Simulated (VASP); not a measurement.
Wanted: the native input for a VASP 6.6.1 run.

```yaml
Task: single point
Functional: PBE
Potentials_or_basis: VASP PAW PBE potentials, release 64 (Cd, Te)
Cutoff: 500 eV
k_mesh: 8 × 8 × 8
Occupations: gaussian, width 0.01 eV
Spin: no spin polarisation
Dipole_correction: no
Further_INCAR_settings: ALGO = Normal; EDIFF = 1e-06; NBANDS = 16
```

The structure of CdTe lies in POSCAR:

```
CdTe
1.0
   -0.0162025000      3.2323987500      3.2323987500
    3.2323987500     -0.0162025000      3.2323987500
    3.2323987500      3.2323987500     -0.0162025000
Cd Te
1 1
Direct
   -0.0005496727     -0.0005496727     -0.0005496727
    0.2505496727      0.2505496727      0.2505496727
```

These files were run (other wordings do the same):

INCAR

```
SYSTEM = CdTe
ALGO = Normal
EDIFF = 1E-6
ENCUT = 500
GGA = PE
GGA_COMPAT = .False.
ISIF = 2
ISMEAR = 0
LASPH = .True.
LCHARG = .True.
LELF = .True.
LREAL = .False.
LVHAR = .True.
LWAVE = .False.
NBANDS = 16
NELM = 120
PREC = Accurate
SIGMA = 0.01
```

KPOINTS

```
k-points
0
Gamma
  8 8 8
  0 0 0
```

Potentials or basis: VASP PAW PBE potentials, release 64 (Cd, Te).

Launch:

```sh
$ cat potpaw_PBE.64/Cd/POTCAR potpaw_PBE.64/Te/POTCAR > POTCAR
$ mpirun -np 1 vasp_std > vasp.out
```

Results of the run:

```
Pressure               : 2.7 GPa
Band gap on the k mesh : 0.75 eV
```

Caveat: semilocal functionals underestimate gaps, and a narrow one can read as zero; spin-orbit coupling is left out, which moves the levels of the heavy elements.

Run time: 42 s on 1 thread of Intel Xeon 8481C, on a shared host, peak memory 0.25 GiB.
